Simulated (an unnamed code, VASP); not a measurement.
## Cs2SnI6 in VASP and in the unnamed code

File INCAR:

```
  PREC = Accurate
  ENCUT = 500
  EDIFF = 1E-6
  ISMEAR = 0
  SIGMA = 0.1
  LREAL = False
  LASPH = True
  NELM = 120
  ALGO = Normal
  ISIF = 2
  LWAVE = False
  LCHARG = False
  GGA = CA
  NBANDS = 89
  GGA_COMPAT = False
```

KPOINTS

```
Automatic mesh
0
Gamma
  3 3 3
```

The input POSCAR:

```
Cs2SnI6
1.0
    5.6412849885     -5.6412849885      0.0000000000
   -5.6412849885     -5.6412849885      0.0000000000
    0.0000000000      0.0000000000    -11.2825699770
Cs Sn I
4 2 12
Direct
    0.5000000000      0.0000000000      0.2500000000
    0.0000000000      0.5000000000      0.7500000000
    0.5000000000      0.0000000000      0.7500000000
    0.0000000000      0.5000000000      0.2500000000
    0.5000000000      0.5000000000      0.5000000000
    0.0000000000      0.0000000000      0.0000000000
    0.7475845686      0.2524154314      0.0000000000
    0.2475845686      0.7524154314      0.5000000000
    0.2524154314      0.2524154314      0.0000000000
    0.7524154314      0.7524154314      0.5000000000
    0.7475845686      0.7475845686      0.0000000000
    0.2475845686      0.2475845686      0.5000000000
    0.2524154314      0.7475845686      0.0000000000
    0.7524154314      0.2475845686      0.5000000000
    0.5000000000      0.5000000000      0.7524154314
    0.0000000000      0.0000000000      0.2524154314
    0.5000000000      0.5000000000      0.2475845686
    0.0000000000      0.0000000000      0.7475845686
```

Input for the unnamed code:

```yaml
crystal:
  lattice:
    - [5.6412849885, -5.6412849885, 0.0]
    - [-5.6412849885, -5.6412849885, 0.0]
    - [0.0, 0.0, -11.282569977]
  atoms:
    - { symbol: Cs, position: [0.5, 0.0, 0.25] }
    - { symbol: Cs, position: [0.0, 0.5, 0.75] }
    - { symbol: Cs, position: [0.5, 0.0, 0.75] }
    - { symbol: Cs, position: [0.0, 0.5, 0.25] }
    - { symbol: Sn, position: [0.5, 0.5, 0.5] }
    - { symbol: Sn, position: [0.0, 0.0, 0.0] }
    - { symbol: I, position: [0.7475845686, 0.2524154314, 0.0] }
    - { symbol: I, position: [0.2475845686, 0.7524154314, 0.5] }
    - { symbol: I, position: [0.2524154314, 0.2524154314, 0.0] }
    - { symbol: I, position: [0.7524154314, 0.7524154314, 0.5] }
    - { symbol: I, position: [0.7475845686, 0.7475845686, 0.0] }
    - { symbol: I, position: [0.2475845686, 0.2475845686, 0.5] }
    - { symbol: I, position: [0.2524154314, 0.7475845686, 0.0] }
    - { symbol: I, position: [0.7524154314, 0.2475845686, 0.5] }
    - { symbol: I, position: [0.5, 0.5, 0.7524154314] }
    - { symbol: I, position: [0.0, 0.0, 0.2524154314] }
    - { symbol: I, position: [0.5, 0.5, 0.2475845686] }
    - { symbol: I, position: [0.0, 0.0, 0.7475845686] }
basis:
  ecutwfc: 420
  xc_grid: 2
kpoints:
  mp_grid: { grid: [3, 3, 3], shift: [0.0, 0.0, 0.0] }
hamiltonian:
  xc: lda
scf:
  occupations: { method: gaussian, width: 0.1 }
output:
  forces: true
  stress: true
  eigenvalues: true
  write_density: true
  write_potential: true
  elf: true
  volumetric_format: npy
```

Alike in both runs: task single point; functional LDA; k mesh 3 × 3 × 3; occupations gaussian, width 0.1 eV; no spin polarisation.

```csv
,VASP,unnamed code
version,VASP 6.6.1,unnamed code
potentials or method,"VASP PAW LDA potentials, release 64 (Cs_sv, Sn_d, I)","scalar-relativistic, plane waves, PAW"
plane-wave cutoff (eV),500,420
valence electrons in the cell,148,268
```

```tsv
	VASP	unnamed code	unnamed code less VASP
gap on the k mesh at the Fermi level (eV)	none	none	-
pressure (GPa)	0.0	0.0	-0.05
rms of the force components (eV/Å)	0.004	0.001	-0.0026
```

LDA's correlation is that of Perdew and Zunger in VASP and of Perdew and Wang (1992) in the unnamed code. Atom by atom the forces differ by 0.003 eV/Å (rms over components). A gap of «none» marks a metal or a gap that the smearing closes. VASP's potentials hold 148 valence electrons a cell and the unnamed code's 268, so a difference there can come from the potentials and not from the codes.

Spin-orbit coupling is off throughout.

Run times:

- unnamed code: 9.2 s of wall time on 4 threads of an Intel Xeon 6975P-C (Granite Rapids), started by `dft run input.yaml --threads 4 --pin off --max-ram 8192MiB --backend cpu --events-out ev --progress --plain --runs-dir out`.

Each time is that of a single run on a shared host, so it is rough. A time includes anything else that the run computed. The unnamed code was a development build. These times show the scale of the cost.
